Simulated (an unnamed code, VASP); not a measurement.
# CuAs3 in VASP and in the unnamed code

```
CELL_PARAMETERS angstrom
7.50412 0.00000 0.00000
-3.75206 6.49876 0.00000
0.00000 0.00000 3.93324
ATOMIC_POSITIONS crystal
Cu 0.33333 0.66667 0.25000
Cu 0.66667 0.33333 0.75000
As 0.78070 0.56139 0.25000
As 0.21930 0.78070 0.75000
As 0.43861 0.21930 0.25000
As 0.21930 0.43861 0.75000
As 0.78070 0.21930 0.25000
As 0.56139 0.78070 0.75000
```

Alike in both runs: task relaxation of cell and atoms; functional PBE; k mesh 6 × 6 × 10; occupations gaussian, width 0.1 eV; no spin polarisation.

```csv
,VASP,unnamed code
version,VASP 6.6.1,unnamed code
potentials or method,"VASP PAW PBE potentials, release 64 (Cu, As), cutoff 600 eV","scalar-relativistic, plane waves, PAW"
valence electrons in the cell,52,128
```

|  | VASP | unnamed code | unnamed code less VASP |
| --- | --- | --- | --- |
| gap on the k mesh at the Fermi level, each at its own relaxed structure (eV) | none | none | - |
| relaxed volume (Å³/atom) | 32.18 | 32.83 | +0.647 |
| relaxed length of the cell vector where the two differ most in proportion (Å) | 8.746 | 8.841 | +0.0952 |

A gap of «none» marks a metal or a gap that the smearing closes. VASP's potentials hold 52 valence electrons a cell and the unnamed code's 128, so a difference there can come from the potentials and not from the codes. The unnamed code's warnings: xc potential rough in thin density.

Noted on VASP's run: the volume moved by over 15 %.

Time and hardware:

- unnamed code: 21 min of wall time on 1 thread of an Intel Xeon Platinum 8259CL (Skylake/Cascade Lake), started by `dft run input.yaml --threads 1 --pin off --max-ram 2560MiB --backend cpu --events-out ev --progress --plain --runs-dir out`.

Each time is that of a single run on a host shared with other jobs, which can slow it. The unnamed code's time covers its whole relaxation, of 15 steps. The unnamed code was a development build. These times show the scale of the cost.
